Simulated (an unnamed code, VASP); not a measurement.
**Ga2SnO3: VASP beside the unnamed code**

```xyz
6
Lattice="-3.6895 3.6895 3.5425 3.6895 -3.6895 3.5425 3.6895 3.6895 -3.5425" Properties=species:S:1:pos:R:3 pbc="T T T"
Ga    0.0000    3.6895    1.7712
Ga    3.6895    0.0000    1.7712
Sn    0.0000    0.0000    3.5425
O     0.0000    3.6895    0.0000
O     3.6895    0.0000    0.0000
O     0.0000    0.0000    0.0000
```

Alike in both runs: task single point; functional PBE; k mesh 4 × 4 × 4; occupations gaussian, width 0.1 eV; no spin polarisation.

|  | VASP | unnamed code |
| --- | --- | --- |
| version | VASP 6.6.1 | unnamed code |
| potentials or method | VASP PAW PBE potentials, release 64 (Ga_d, Sn_d, O) | scalar-relativistic, plane waves, PAW |
| plane-wave cutoff (eV) | 520 | 420 |
| valence electrons in the cell | 58 | 58 |

```tsv
	VASP	unnamed code	unnamed code less VASP
gap on the k mesh at the Fermi level (eV)	none	none	-
pressure (GPa)	-2.2	-2.2	-0.01
traceless stress, the component that is largest in VASP (GPa)	0.49	0.36	-0.137
```

A gap of «none» marks a metal or a gap that the smearing closes.

Cost of the runs:

- unnamed code: 8.5 s of wall time on 1 thread of an Arm Neoverse V1, started by `dft run input.yaml --threads 1 --pin off --max-ram 2560MiB --backend cpu --events-out ev --progress --plain --runs-dir out`.

Each time is that of a single run on a host shared with other jobs, which can slow it. A time includes anything else that the run computed. The unnamed code was a development build. These times show the scale of the cost.
